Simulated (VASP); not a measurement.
# Cu12CO in VASP: single point with PBE+D3(BJ)

Aim: the single point of Cu12CO with PBE+D3(BJ).

Everything below comes from runs of VASP 6.6.1. Logs are shortened: lines on timing, memory, paths and dates and some standing lists are left out, and cuts for length are marked.

### Step 1. The cell of the first run

The cell holds a slab with vacuum, 14 atoms: a = 5.039 Å, b = 5.039 Å, c = 22.872 Å, α = 90.00°, β = 90.00°, γ = 120.00°.

### Step 2. Single point, PBE+D3(BJ)

INCAR reads:

```
PREC = Accurate ; ENCUT = 520
EDIFF = 1E-6 ; ISMEAR = 0
SIGMA = 0.1 ; LREAL = False
LASPH = True ; NELM = 120
ALGO = Normal ; ISIF = 2
LWAVE = False ; LCHARG = False
LDIPOL = True ; IDIPOL = 3
DIPOL = 0.5 0.5 0.304 ; GGA = PE
IVDW = 12 ; NBANDS = 84
GGA_COMPAT = False ; NELMDL = -8
```

KPOINTS reads:

```
Automatic mesh
0
Gamma
  6 6 1
```

POSCAR reads:

```
Cu12CO
1.0
    5.0393684011      0.0000000000      0.0000000000
   -2.5196842005      4.3642210544      0.0000000000
    0.0000000000      0.0000000000     22.8721943999
Cu O C
12 1 1
Direct
    0.3333333333      0.1666666667      0.1748848375
    0.3333333333      0.6666666667      0.1748848375
    0.8333333333      0.1666666667      0.1748848375
    0.8333333333      0.6666666667      0.1748848375
    0.1666666667      0.3333333333      0.2649977796
    0.1666666667      0.8333333333      0.2649977796
    0.6666666667      0.3333333333      0.2649977796
    0.6666666667      0.8333333333      0.2649977796
    0.0000000000      0.0000000000      0.3551121619
    0.0000000000      0.5000000000      0.3551121619
    0.5000000000      0.0000000000      0.3551121619
    0.5000000000      0.5000000000      0.3551121619
    0.0000000000      0.0000000000      0.5125085156
    0.0000000000      0.0000000000      0.5627879063
```

Potentials or basis: VASP PAW PBE potentials, release 64 (Cu, O, C).

Run with:

```bash
$ cat potpaw_PBE.64/Cu/POTCAR potpaw_PBE.64/O/POTCAR potpaw_PBE.64/C/POTCAR > POTCAR
$ mpirun -np 1 vasp_std > vasp.out
```

OUTCAR:

```text
PREC = Accurate
   ENCUT = 520
   EDIFF = 1E-6
   ISMEAR = 0
   LREAL = False
   LASPH = True
   NELM = 120
   ISIF = 2
   GGA = PE
   IVDW = 12
   NELMDL = -8
 IVDW          = 12

 ion  position               nearest neighbor table
   1  0.333  0.167  0.175-   2 2.52   2 2.52   3 2.52   3 2.52   4 2.52   4 2.52   5 2.52   6 2.52
                             7 2.52
   2  0.333  0.667  0.175-   1 2.52   1 2.52   4 2.52   4 2.52   3 2.52   3 2.52   6 2.52   5 2.52
                             8 2.52
   3  0.833  0.167  0.175-   4 2.52   4 2.52   1 2.52   1 2.52   2 2.52   2 2.52   7 2.52   8 2.52
                             5 2.52
   4  0.833  0.667  0.175-   3 2.52   3 2.52   2 2.52   2 2.52   1 2.52   1 2.52   8 2.52   7 2.52
                             6 2.52
   5  0.167  0.333  0.265-   6 2.52   6 2.52   7 2.52   7 2.52   8 2.52   8 2.52   1 2.52   2 2.52
                             3 2.52   9 2.52  12 2.52  10 2.52
   6  0.167  0.833  0.265-   5 2.52   5 2.52   8 2.52   8 2.52   7 2.52   7 2.52   2 2.52   1 2.52
                             4 2.52  10 2.52  11 2.52   9 2.52
   7  0.667  0.333  0.265-   8 2.52   8 2.52   5 2.52   5 2.52   6 2.52   6 2.52   3 2.52   4 2.52
                             1 2.52  11 2.52  10 2.52  12 2.52
   8  0.667  0.833  0.265-   7 2.52   7 2.52   6 2.52   6 2.52   5 2.52   5 2.52   4 2.52   3 2.52
                             2 2.52  12 2.52   9 2.52  11 2.52
   9  0.000  0.000  0.355-  10 2.52  10 2.52  11 2.52  11 2.52  12 2.52  12 2.52   5 2.52   8 2.52
                             6 2.52
  10  0.000  0.500  0.355-   9 2.52   9 2.52  12 2.52  12 2.52  11 2.52  11 2.52   6 2.52   7 2.52
                             5 2.52
  11  0.500  0.000  0.355-  12 2.52  12 2.52   9 2.52   9 2.52  10 2.52  10 2.52   7 2.52   6 2.52
                             8 2.52
  12  0.500  0.500  0.355-  11 2.52  11 2.52  10 2.52  10 2.52   9 2.52   9 2.52   8 2.52   5 2.52
                             7 2.52
  13  0.000  0.000  0.513-  14 1.15
  14  0.000  0.000  0.563-  13 1.15

  LATTYP: Found a hexagonal cell.
 ALAT       =     5.0393684011
 C/A-ratio  =     4.5387025872

  Lattice vectors:

 A1 = (   5.0393684011,   0.0000000000,   0.0000000000)
 A2 = (  -2.5196842005,   4.3642210544,   0.0000000000)
 A3 = (   0.0000000000,   0.0000000000,  22.8721943999)

Analysis of symmetry for initial positions (statically):
=====================================================================
 Subroutine PRICEL returns:
 Original cell was already a primitive cell.

 Routine SETGRP: Setting up the symmetry group for a
 hexagonal supercell.

 Subroutine GETGRP returns: Found  6 space group operations
 (whereof  6 operations were pure point group operations)
 out of a pool of 24 trial point group operations.

The static configuration has the point symmetry C_3v.

Analysis of symmetry for dynamics (positions and initial velocities):
[... 145 lines left out ...]
   IVDW    =    12    specifies the selected vdW correction
   LEPSILON=     F    determine dielectric tensor
   LRPA    =     F    only Hartree local field effects (RPA)
 non-spin polarized calculation
 Gauss-broadening in eV      SIGMA  =   0.10
  energy-cutoff  :      520.00
  volume of cell :      503.03
 maximum number of plane-waves:     13633
 NGX is ok and might be reduce to    40

 dipolmoment           0.000000      0.000000     -0.000739 electrons x Angstroem

 number of electron     141.9999971 magnetization

 dipolmoment           0.000000      0.000000      0.015608 electrons x Angstroem

 Free energy of the ion-electron system (eV)
  ---------------------------------------------------
  ext. energy  EPLUGINS =         0.00000000
  ---------------------------------------------------
  free energy    TOTEN  =       -55.71658227 eV

  energy without entropy =      -55.64118168  energy(sigma->0) =      -55.67888197

 E-fermi :  -0.9195     XC(G=0):  -5.0297

 val. band max:       -0.9339434653   @ k =   0.1667   0.0000   0.0000
 cond. band min:      -0.9048932743   @ k =   0.1667   0.0000   0.0000
 fundamental gap:      0.0290501910
 Fermi energy:        -0.9194909982

 k-point     1 :       0.0000    0.0000    0.0000
  band No.  band energies     occupation
      1     -25.5223      2.00000
      2     -10.4435      2.00000
      3      -9.8033      2.00000
      4      -8.0245      2.00000
      5      -8.0245      2.00000
      6      -7.7505      2.00000
[... 591 lines left out ...]
     82       3.4025      0.00000
     83       4.0255      0.00000
 [bands above 83 left out]

------------------------ aborting loop because EDIFF is reached ----------------------------------------

 vacuum level on the upper side and lower side of the slab       (xc-potential included)         0.013        -0.160

 Edisp (eV)   -4.86459

 E8    (eV) :    -2.1673

  FORCE on cell =-STRESS in cart. coord.  units (eV):
  Direction    XX          YY          ZZ          XY          YZ          ZX
  --------------------------------------------------------------------------------------
  -------------------------------------------------------------------------------------
  Total      -3.16798    -3.16798    -0.39968    -0.00000     0.00000     0.00000
  in kB     -10.09026   -10.09026    -1.27302    -0.00000     0.00000     0.00000
  external pressure =       -7.15 kB  Pullay stress =        0.00 kB

 VOLUME and BASIS-vectors are now :
 -----------------------------------------------------------------------------
  energy-cutoff  :      520.00
  volume of cell :      503.03
      direct lattice vectors                 reciprocal lattice vectors
     5.039368401  0.000000000  0.000000000     0.198437566  0.114567982  0.000000000
    -2.519684200  4.364221054  0.000000000     0.000000000  0.229135964  0.000000000
     0.000000000  0.000000000 22.872194400     0.000000000  0.000000000  0.043721209

 POSITION                                       TOTAL-FORCE (eV/Angst)
 -----------------------------------------------------------------------------------
      1.25984      0.72737      4.00000         0.000539      0.000311     -0.048301
     -0.00000      2.90948      4.00000        -0.000000      0.000000     -0.045575
      3.77953      0.72737      4.00000        -0.000539      0.000311     -0.048301
      2.51968      2.90948      4.00000        -0.000000     -0.000623     -0.048301
      0.00000      1.45474      6.06108        -0.000000     -0.002029      0.002879
     -1.25984      3.63685      6.06108        -0.001758      0.001015      0.002879
      2.51968      1.45474      6.06108        -0.000000      0.000000      0.002743
      1.25984      3.63685      6.06108         0.001758      0.001015      0.002879
      0.00000      0.00000      8.12219        -0.000000      0.000000      0.057945
     -1.25984      2.18211      8.12219        -0.000286     -0.000165      0.053487
      2.51968      0.00000      8.12219         0.000000      0.000330      0.053487
      1.25984      2.18211      8.12219         0.000286     -0.000165      0.053487
      0.00000      0.00000     11.72219        -0.000000      0.000000      0.698835
      0.00000      0.00000     12.87219        -0.000000      0.000000     -0.738146
 -----------------------------------------------------------------------------------
    total drift:                                0.000000     -0.000000     -0.007014

  FREE ENERGIE OF THE ION-ELECTRON SYSTEM (eV)
  ---------------------------------------------------
  free  energy   TOTEN  =       -60.5811732305 eV

  energy  without entropy=      -60.5057726341  energy(sigma->0) =      -60.54347293

 vacuum level on the upper side and lower side of the slab         3.928         3.784
```

stdout:

```text
POSCAR found type information on POSCAR CuO C
 POSCAR found :  3 types and      14 ions
 scaLAPACK will be used
 LDA part: xc-table for (Slater+PW92), standard interpolation
 POSCAR, INCAR and KPOINTS ok, starting setup
 FFT: planning ... GRIDC
 FFT: planning ... GRID_SOFT
 FFT: planning ... GRID
 WAVECAR not read
 entering main loop
```

Wall time 26 min (1 thread of Intel Xeon 8259CL, shared host); peak memory 0.71 GiB.

What came out:

| Quantity | Value |
| --- | --- |
| Free energy | -60.5812 eV |
| Largest force | 0.738 eV/Å |
| Band gap on the k mesh | zero (bands 71 and 72 overlap by 0.41 eV) |
| Dispersion energy per atom | -0.347 eV |

Forces in eV/Å, atoms in the order of the input:
```
Cu   0.001  0.000 -0.048
Cu   0.000  0.000 -0.046
Cu  -0.001  0.000 -0.048
Cu   0.000 -0.001 -0.048
Cu   0.000 -0.002  0.003
Cu  -0.002  0.001  0.003
Cu   0.000  0.000  0.003
Cu   0.002  0.001  0.003
Cu   0.000  0.000  0.058
Cu   0.000  0.000  0.053
Cu   0.000  0.000  0.053
Cu   0.000  0.000  0.053
O    0.000  0.000  0.699
C    0.000  0.000 -0.738
```

The gap in the log of VASP goes by the Fermi energy; the results here count the filled bands.